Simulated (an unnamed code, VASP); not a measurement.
# One calculation of Sc, two programs

```xyz
2
Lattice="3.2912 0.0000 0.0000 -1.6456 2.8503 0.0000 0.0000 0.0000 5.3326" Properties=species:S:1:pos:R:3 pbc="T T T"
Sc    0.0000    1.9002    1.3331
Sc    1.6456    0.9501    3.9994
```

Alike in both runs: task relaxation of cell and atoms; functional PBE; k mesh 15 × 15 × 8; occupations gaussian, width 0.1 eV; no spin polarisation.

|  | VASP | unnamed code |
| --- | --- | --- |
| version | VASP 6.6.1 | unnamed code |
| potentials or method | VASP PAW PBE potentials, release 64 (Sc_sv) | scalar-relativistic, plane waves, PAW |
| plane-wave cutoff (eV) | 600 | 420 |
| valence electrons in the cell | 22 | 22 |

VASP gave:

* gap on the k mesh at the Fermi level, each at its own relaxed structure (eV): none
* relaxed volume (Å³/atom): 24.67
* relaxed length of the cell vector where the two differ most in proportion (Å): 5.166

Task: Estimate the unnamed code's values.

Result: gap on the k mesh at the Fermi level, each at its own relaxed structure (eV): none; relaxed volume (Å³/atom): 24.63; relaxed length of the cell vector where the two differ most in proportion (Å): 5.162.

A gap of «none» marks a metal or a gap that the smearing closes.

Run times:

- unnamed code: 9 s of wall time on 4 threads of an Arm Neoverse V1, started by `dft run input.yaml --threads 4 --pin off --max-ram 10240MiB --backend cpu --events-out ev --progress --plain --runs-dir out`.

Each run was timed once on a host shared with other jobs, which can slow it. The unnamed code's time covers its whole relaxation, of 5 steps. The unnamed code was a development build. These times show the scale of the cost.
